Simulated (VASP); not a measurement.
# Ta2CN4 (I4/m) in VASP: single point with PBE

Aim: the single point of Ta2CN4 with PBE.

All numbers are computed with VASP 6.6.1; they aren't measurements. Logs are shortened: lines on timing, memory, paths and dates and some standing lists are left out, and cuts for length are marked.

## Step 1: The cell of the first run

It takes space group I4/m (No. 87, tetragonal). Conventional cell: a = 4.917 Å, b = 4.917 Å, c = 5.660 Å, α = 90.00°, β = 90.00°, γ = 90.00°. Ta (site symmetry -4) has 8 N at 2.14 to 2.35 Å and 2 Ta at 2.83 Å and 4 C at 2.84 Å within 2.9 Å. C (site symmetry 4/m) has 4 N at 1.61 Å within 2.1 Å. N (site symmetry m) has 1 C at 1.61 Å and 4 Ta at 2.14 to 2.35 Å and 2 N at 2.28 Å within 2.4 Å.

The cell was generated, and may not be a known phase.

## Step 2: Single point, PBE

INCAR reads:

```
  PREC = Accurate
  ENCUT = 600
  EDIFF = 1E-6
  ISMEAR = 0
  SIGMA = 0.15
  LREAL = False
  LASPH = True
  NELM = 120
  ALGO = Normal
  ISIF = 2
  LWAVE = False
  LCHARG = False
  GGA = PE
  NBANDS = 32
  GGA_COMPAT = False
```

KPOINTS reads:

```
Automatic mesh
0
Gamma
  3 3 3
```

POSCAR reads:

```
Ta2CN4
1.0
   -2.4584986304      2.4584986304      2.8299400303
    2.4584986304     -2.4584986304      2.8299400303
    2.4584986304      2.4584986304     -2.8299400303
Ta C N
2 1 4
Direct
    0.2500000000      0.7500000000      0.5000000000
    0.7500000000      0.2500000000      0.5000000000
    0.5000000000      0.5000000000      0.0000000000
    0.7509207198      0.2887158965      0.0396366163
    0.7112841035      0.7509207198      0.4622048233
    0.2887158965      0.2490792802      0.5377951767
    0.2490792802      0.7112841035      0.9603633837
```

Potentials or basis: VASP PAW PBE potentials, release 64 (Ta_pv, C, N).

Launch:

```bash
> cat potpaw_PBE.64/Ta_pv/POTCAR potpaw_PBE.64/C/POTCAR potpaw_PBE.64/N/POTCAR > POTCAR
> mpirun -np 1 vasp_std > vasp.out
```

OUTCAR:

```text
PREC = Accurate
   ENCUT = 600
   EDIFF = 1E-6
   ISMEAR = 0
   LREAL = False
   LASPH = True
   NELM = 120
   ISIF = 2
   GGA = PE

 ion  position               nearest neighbor table
   1  0.250  0.750  0.500-   4 2.14   5 2.14   6 2.14   7 2.14   4 2.35   7 2.35   6 2.35   5 2.35
                             2 2.83   2 2.83   3 2.84   3 2.84   3 2.84   3 2.84   2 3.48   2 3.48
   2  0.750  0.250  0.500-   4 2.14   5 2.14   6 2.14   7 2.14   5 2.35   4 2.35   6 2.35   7 2.35
                             1 2.83   1 2.83   3 2.84   3 2.84   3 2.84   3 2.84   1 3.48   1 3.48
   3  0.500  0.500  0.000-   4 1.61   5 1.61   6 1.61   7 1.61   1 2.84   2 2.84   1 2.84   2 2.84
                             1 2.84   2 2.84   1 2.84   2 2.84
   4  0.751  0.289  0.040-   3 1.61   2 2.14   1 2.14   2 2.35   1 2.35
   5  0.711  0.751  0.462-   3 1.61   2 2.14   1 2.14   1 2.35   2 2.35
   6  0.289  0.249  0.538-   3 1.61   2 2.14   1 2.14   1 2.35   2 2.35
   7  0.249  0.711  0.960-   3 1.61   2 2.14   1 2.14   1 2.35   2 2.35

  LATTYP: Found a body centered tetragonal cell.
 ALAT       =     4.9169972608
 C/A-ratio  =     1.1510846479

  Lattice vectors:

 A1 = (  -2.4584986304,   2.4584986304,   2.8299400303)
 A2 = (   2.4584986304,  -2.4584986304,   2.8299400303)
 A3 = (   2.4584986304,   2.4584986304,  -2.8299400303)

Analysis of symmetry for initial positions (statically):
=====================================================================
 Subroutine PRICEL returns:
 Original cell was already a primitive cell.

 Routine SETGRP: Setting up the symmetry group for a
 body centered tetragonal supercell.

 Subroutine GETGRP returns: Found  8 space group operations
 (whereof  8 operations were pure point group operations)
 out of a pool of 16 trial point group operations.

The static configuration has the point symmetry C_4h.

Analysis of symmetry for dynamics (positions and initial velocities):
=====================================================================
 Subroutine PRICEL returns:
 Original cell was already a primitive cell.

 Routine SETGRP: Setting up the symmetry group for a
 body centered tetragonal supercell.

 Subroutine GETGRP returns: Found  8 space group operations
 (whereof  8 operations were pure point group operations)
 out of a pool of 16 trial point group operations.

The dynamic configuration has the point symmetry C_4h.

 Subroutine INISYM returns: Found  8 space group operations
 (whereof  8 operations are pure point group operations),
 and found     1 'primitive' translations

----------------------------------------------------------------------------------------

                                     Primitive cell

  volume of cell :      68.4191

  direct lattice vectors                    reciprocal lattice vectors
    -2.458498630  2.458498630  2.829940030     0.000000000  0.203376156  0.176682189
     2.458498630 -2.458498630  2.829940030     0.203376156  0.000000000  0.176682189
     2.458498630  2.458498630 -2.829940030     0.203376156  0.203376156  0.000000000

  length of vectors
     4.482966831  4.482966831  4.482966831     0.269403891  0.269403891  0.287617318

  position of ions in fractional coordinates (direct lattice)
     0.250000000  0.750000000  0.500000000
     0.750000000  0.250000000  0.500000000
     0.500000000  0.500000000  0.000000000
     0.750920720  0.288715897  0.039636616
     0.711284103  0.750920720  0.462204823
     0.288715897  0.249079280  0.537795177
     0.249079280  0.711284103  0.960363384

  ion indices of the primitive-cell ions
   primitive index   ion index
                 1           1
                 2           2
                 3           3
                 4           4
                 5           5
                 6           6
                 7           7

----------------------------------------------------------------------------------------

 KPOINTS: Automatic mesh

Automatic generation of k-mesh.
 Grid dimensions read from file:
 generate k-points for:    3    3    3

 Generating k-lattice:

  Cartesian coordinates                     Fractional coordinates (reciprocal lattice)
     0.000000000  0.067792052  0.058894063     0.333333333  0.000000000  0.000000000
     0.067792052  0.000000000  0.058894063     0.000000000  0.333333333  0.000000000
     0.067792052  0.067792052  0.000000000     0.000000000  0.000000000  0.333333333

  Length of vectors
     0.089801297  0.089801297  0.095872439

  Shift w.r.t. Gamma in fractional coordinates (k-lattice)
     0.000000000  0.000000000  0.000000000

 Subroutine IBZKPT returns following result:
 ===========================================

 Found      6 irreducible k-points:

 Following reciprocal coordinates:
            Coordinates               Weight
  0.000000  0.000000  0.000000      1.000000
  0.333333  0.000000  0.000000      8.000000
  0.333333  0.333333  0.000000      8.000000
 -0.333333  0.333333  0.000000      4.000000
 -0.333333  0.333333  0.333333      4.000000
 -0.333333 -0.333333  0.333333      2.000000
   k-points           NKPTS =      6   k-points in BZ     NKDIM =      6   number of bands    NBANDS=     32
   number of dos      NEDOS =    301   number of ions     NIONS =      7
   total plane-waves  NPLWV =  46656
   dimension x,y,z NGX =    36 NGY =   36 NGZ =   36
   dimension x,y,z NGXF=    72 NGYF=   72 NGZF=   72
   ions per type =               2   1   4
   NGX,Y,Z   is equivalent  to a cutoff of  13.35, 13.35, 13.35 a.u.
   NGXF,Y,Z  is equivalent  to a cutoff of  26.70, 26.70, 26.70 a.u.
 SYSTEM =  unknown system
   PREC   = accura    normal or accurate (medium, high low for compatibility)
   ISTART =      0    job   : 0-new  1-cont  2-samecut
   ICHARG =      2    charge: 1-file 2-atom 10-const
   ISPIN  =      1    spin polarized calculation?
   LNONCOLLINEAR =      F non collinear calculations
   LSORBIT =      F    spin-orbit coupling
   LASPH  =      T    aspherical Exc in radial PAW
   ENCUT  =  600.0 eV  44.10 Ry    6.64 a.u.   8.95  8.95  8.95*2*pi/ulx,y,z
   NELM   =    120;   NELMIN=  2; NELMDL= -5     # of ELM steps
   EDIFF  = 0.1E-05   stopping-criterion for ELM
   LREAL  =      F    real-space projection
[... 7 lines left out ...]
   TEBEG  =    0.0;   TEEND  =   0.0 temperature during run
   PSTRESS=    0.0 pullay stress
   NELECT =      46.0000    total number of electrons
   NUPDOWN=      -1.0000    fix difference up-down
   EMIN   =  10.00;   EMAX   =-10.00  energy-range for DOS
   EFERMI =   0.00;   METHOD = LEGACY
   ISMEAR =     0;   SIGMA  =   0.15  broadening in eV -4-tet -1-fermi 0-gaus
   EFERMI_NEDOS =   21; number of points for ismear=-14 and -15
   IALGO  =     38    algorithm
   IMIX   =      4    mixing-type and parameters
     AMIX     =   0.40;   BMIX     =  1.00
     AMIX_MAG =   1.60;   BMIX_MAG =  1.00
  volume/ion in A,a.u.               =       9.77        65.96
  Fermi-wavevector in a.u.,A,eV,Ry     =   1.434174  2.710195 27.985196  2.056854
  Thomas-Fermi vector in A             =   2.553611
   LORBIT       =      0    0 simple, 1 ext, 2 COOP (PROOUT), +10 PAW based schemes
   GGA     = PE    functional components
   LHFCALC =     F    Hartree Fock is set to
   AEXX    =    0.0000 exact exchange contribution
   IVDW    =     0    specifies the selected vdW correction
   LEPSILON=     F    determine dielectric tensor
   LRPA    =     F    only Hartree local field effects (RPA)
 non-spin polarized calculation
 Gauss-broadening in eV      SIGMA  =   0.15
  energy-cutoff  :      600.00
  volume of cell :       68.42
 maximum number of plane-waves:      2290
   NGX = 17   NGY = 17   NGZ = 17

 number of electron      45.9999995 magnetization

 Free energy of the ion-electron system (eV)
  ---------------------------------------------------
  ext. energy  EPLUGINS =         0.00000000
  ---------------------------------------------------
  free energy    TOTEN  =       -63.72544736 eV

  energy without entropy =      -63.70050168  energy(sigma->0) =      -63.71297452

 E-fermi :   7.4066     XC(G=0): -12.5048

 val. band max:        7.3212099332   @ k =  -0.3333   0.3333   0.3333
 cond. band min:       7.5395601196   @ k =   0.3333   0.0000   0.0000
 fundamental gap:      0.2183501865
 Fermi energy:         7.4066106319

 k-point     1 :       0.0000    0.0000    0.0000
  band No.  band energies     occupation
      1     -29.0623      2.00000
      2     -28.6418      2.00000
      3     -28.6418      2.00000
      4     -28.6354      2.00000
      5     -28.6354      2.00000
      6     -28.1478      2.00000
[... 24 lines left out ...]
     31      10.7198      0.00000
     32      10.8728      0.00000

 k-point     2 :       0.3333    0.0000    0.0000
  band No.  band energies     occupation
      1     -28.8543      2.00000
      2     -28.6572      2.00000
      3     -28.6555      2.00000
      4     -28.6354      2.00000
      5     -28.6345      2.00000
      6     -28.3983      2.00000
[... 24 lines left out ...]
     31      11.2006      0.00000
     32      11.7316      0.00000

 k-point     3 :       0.3333    0.3333    0.0000
  band No.  band energies     occupation
      1     -28.8780      2.00000
      2     -28.7678      2.00000
      3     -28.6566      2.00000
      4     -28.6341      2.00000
      5     -28.5369      2.00000
      6     -28.3819      2.00000
[... 24 lines left out ...]
     31      12.9941      0.00000
     32      13.3143      0.00000

 k-point     4 :      -0.3333    0.3333    0.0000
  band No.  band energies     occupation
      1     -29.0889      2.00000
      2     -28.7699      2.00000
      3     -28.6441      2.00000
      4     -28.6323      2.00000
      5     -28.5366      2.00000
      6     -28.1361      2.00000
[... 24 lines left out ...]
     31      12.0648      0.00000
     32      12.3060      0.00000

 k-point     5 :      -0.3333    0.3333    0.3333
  band No.  band energies     occupation
      1     -29.1170      2.00000
      2     -28.7587      2.00000
      3     -28.7560      2.00000
      4     -28.5444      2.00000
      5     -28.5431      2.00000
      6     -28.1246      2.00000
[... 24 lines left out ...]
     31      13.1429      0.00000
     32      13.2455      0.00000

 k-point     6 :      -0.3333   -0.3333    0.3333
  band No.  band energies     occupation
      1     -28.9028      2.00000
      2     -28.7553      2.00000
      3     -28.7553      2.00000
      4     -28.5443      2.00000
      5     -28.5443      2.00000
      6     -28.3661      2.00000
[... 24 lines left out ...]
     31      13.0491      0.00000
     32      13.6438      0.00000

------------------------ aborting loop because EDIFF is reached ----------------------------------------

  FORCE on cell =-STRESS in cart. coord.  units (eV):
  Direction    XX          YY          ZZ          XY          YZ          ZX
  --------------------------------------------------------------------------------------
  -------------------------------------------------------------------------------------
  Total       -0.0706063     -0.0706063      0.2584324     -0.0000004     -0.0000000      0.0000000
  in kB       -1.6533959     -1.6533959      6.0517412     -0.0000100     -0.0000000      0.0000000
  external PRESSURE =       0.9149831 kB  Pullay stress =       0.0000000 kB

 VOLUME and BASIS-vectors are now :
 -----------------------------------------------------------------------------
  energy-cutoff  :      600.00
  volume of cell :       68.42
      direct lattice vectors                 reciprocal lattice vectors
    -2.458498630  2.458498630  2.829940030     0.000000000  0.203376156  0.176682189
     2.458498630 -2.458498630  2.829940030     0.203376156  0.000000000  0.176682189
     2.458498630  2.458498630 -2.829940030     0.203376156  0.203376156  0.000000000

 POSITION                                       TOTAL-FORCE (eV/Angst)
 -----------------------------------------------------------------------------------
      2.45850     -0.00000      1.41497         0.000000     -0.000000     -0.000000
     -0.00000      2.45850      1.41497         0.000000      0.000000      0.000000
      0.00000      0.00000      2.82994         0.000000     -0.000000     -0.000000
     -1.03888      1.23378      2.82994        -0.000525     -0.015388     -0.000000
      1.23378      1.03888      2.82994        -0.015388      0.000525     -0.000000
      1.22472      1.41962      0.00000         0.015388     -0.000525      0.000000
      3.49738      1.22472      0.00000         0.000525      0.015388      0.000000
 -----------------------------------------------------------------------------------
    total drift:                               -0.000000     -0.000000      0.000000

  FREE ENERGIE OF THE ION-ELECTRON SYSTEM (eV)
  ---------------------------------------------------
  free  energy   TOTEN  =       -63.7254473644 eV

  energy  without entropy=      -63.7005016797  energy(sigma->0) =      -63.71297452
```

Run time: 21 s. Hardware: 1 thread of Intel Xeon 8481C, shared host; peak memory 0.21 GiB.

Results:

```yaml
Free_energy: -63.7254 eV
Pressure: 0.1 GPa
Largest_force: 0.015 eV/Å
Band_gap_on_the_k_mesh: zero (bands 23 and 24 overlap by 0.81 eV)
```

Forces in eV/Å, atoms in the order of the input:
```
Ta   0.000  0.000  0.000
Ta   0.000  0.000  0.000
C    0.000  0.000  0.000
N   -0.001 -0.015  0.000
N   -0.015  0.001  0.000
N    0.015 -0.001  0.000
N    0.001  0.015  0.000
```

Levels at points of the mesh, in eV from the Fermi level:
```csv
k point,band 19,band 20,band 21,band 22,band 23,band 24,band 25,band 26,band 27,band 28
"(0.00, 0.00, 0.00)",-1.89,-1.89,-1.33,-1.19,-0.70,0.44,1.27,1.91,1.91,2.01
```

Caveat: the k points lie up to 0.56 Å⁻¹ apart, too coarse for converged energies and pressures of a metal; spin-orbit coupling is left out, which moves the levels of the heavy elements.

The gap in the log of VASP goes by the Fermi energy; the results here count the filled bands.